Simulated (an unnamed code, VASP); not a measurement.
**One calculation of TaN, two programs**

INCAR

```
PREC = Accurate ; ENCUT = 520
EDIFF = 1E-8 ; ISMEAR = -1
SIGMA = 0.02 ; LREAL = F
LASPH = T ; NELM = 200
ALGO = Normal ; ISIF = 2
LWAVE = F ; LCHARG = F
MAGMOM = 0 0 0 0 0 0 ; LORBIT = 11
LSORBIT = T ; GGA_COMPAT = F
LORBMOM = T ; LMAXMIX = 4
GGA = PE ; LEFG = T
NBANDS = 30
```

The input KPOINTS:

```
regular mesh
0
Gamma
  12 12 10
```

The input POSCAR:

```
TaN
1.0
    2.9379988584      0.0000000000      0.0000000000
   -1.4689994292      2.5443816477      0.0000000000
    0.0000000000      0.0000000000      2.8830000000
Ta N
1 1
Direct
    0.3333333333      0.6666666667      0.5000000000
    0.0000000000      0.0000000000      0.0000000000
```

Input for the unnamed code:

```yaml
crystal:
  lattice:
    - [2.9379988584, 0.0, 0.0]
    - [-1.4689994292, 2.5443816477, 0.0]
    - [0.0, 0.0, 2.883]
  atoms:
    - { symbol: Ta, position: [0.3333333333, 0.6666666667, 0.5] }
    - { symbol: "N", position: [0.0, 0.0, 0.0] }
kpoints:
  mp_grid: { grid: [12, 12, 10] }
  band_path:
    path:
      - [0.0, 0.0, 0.0]
      - [0.5, 0.0, 0.0]
      - [0.3333333333, 0.3333333333, 0.0]
      - [0.0, 0.0, 0.0]
      - [0.0, 0.0, 0.5]
      - [0.5, 0.0, 0.5]
      - [0.3333333333, 0.3333333333, 0.5]
      - [0.0, 0.0, 0.5]
      - [0.5, 0.0, 0.5]
    npoints: 5
scf:
  occupations: { method: fermi_dirac, width: 0.02 }
hamiltonian:
  xc: pbe
  pseudopotentials: { kind: paw_fr }
output:
  forces: true
  stress: true
  eigenvalues: true
  efg: { contact_densities: true }
magnetization:
  noncollinear: true
  spin_orbit: true
```

Alike in both runs: task electric field gradients; functional PBE; k mesh 12 × 12 × 10; occupations fermi-dirac, width 0.02 eV; non-collinear spin, spin-orbit coupling.

```csv
,VASP,unnamed code
version,VASP 6.6.1,unnamed code
potentials or method,"VASP PAW PBE potentials, release 64 (Ta_sv_GW, N)","PAW with the unnamed code's default frozen-core files, fully relativistic files with spin-orbit coupling"
plane-wave cutoff (eV),520,420
valence electrons in the cell,18,18
```

```tsv
	VASP	unnamed code	unnamed code less VASP
size of Vzz on the site where it differs most (V/Å²)	34.4	61.2	+26.80
```

The functional is the same, so the differences come from potentials, cutoffs and numerics.
